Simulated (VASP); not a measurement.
CdAu:

```
Cd Au
1.0
     3.34000    0.00000    0.00000
     0.00000    3.34000    0.00000
     0.00000    0.00000    3.34000
Cd Au
1 1
Cartesian
  1.6700 1.6700 1.6700
  0.0000 0.0000 0.0000
```

```yaml
Program: VASP 6.6.1
Task: relaxation of cell and atoms
Functional: LDA
Potentials_or_basis: VASP PAW LDA potentials, release 64 (Cd_sv_GW, Au_sv_GW)
Cutoff: 630 eV
k_mesh: 12 × 12 × 12
Occupations: gaussian, width 0.1 eV
Spin: no spin polarisation
```

At the start: pressure -6.0 GPa; volume 18.63 Å³/atom.

**Question.** How do energy, volume and symmetry change on relaxing?

**Answer.** Over 6 steps the energy falls by 18.6 meV/atom and the volume is 17.69 Å³/atom (-5.0 %); space group Pm-3m (No. 221, to 0.1 Å) before and after.

The path:
| step | energy change (eV) | largest force (eV/Å) | pressure (GPa) | volume (Å³) |
| --- | --- | --- | --- | --- |
| 1 | 0.0000 | 0.0000 | -5.99 | 37.26 |
| 2 | 0.0032 | 0.0000 | 7.80 | 33.63 |
| 3 | -0.0372 | 0.0000 | -0.08 | 35.40 |
| 4 | -0.0372 | 0.0000 | 0.07 | 35.36 |
| 5 | -0.0372 | 0.0000 | -0.07 | 35.40 |
| 6 | -0.0372 | 0.0000 | -0.04 | 35.38 |

Final structure:
```yaml
crystal:
  lattice:
    - [3.28282, 0.00000, 0.00000]
    - [0.00000, 3.28282, 0.00000]
    - [0.00000, 0.00000, 3.28282]
  atoms:
    - { symbol: Cd, position: [0.50000, 0.50000, 0.50000] }
    - { symbol: Au, position: [0.00000, 0.00000, 0.00000] }
```

Run time: the LDA cell relaxation behind this (2 atoms in its input) took 5.9 min (wall time) on one MPI rank of Intel Xeon Platinum 8259CL (Skylake/Cascade Lake). The command was `mpirun -np 1 vasp_std > vasp.out`. The host was shared with other jobs, which can slow a run.
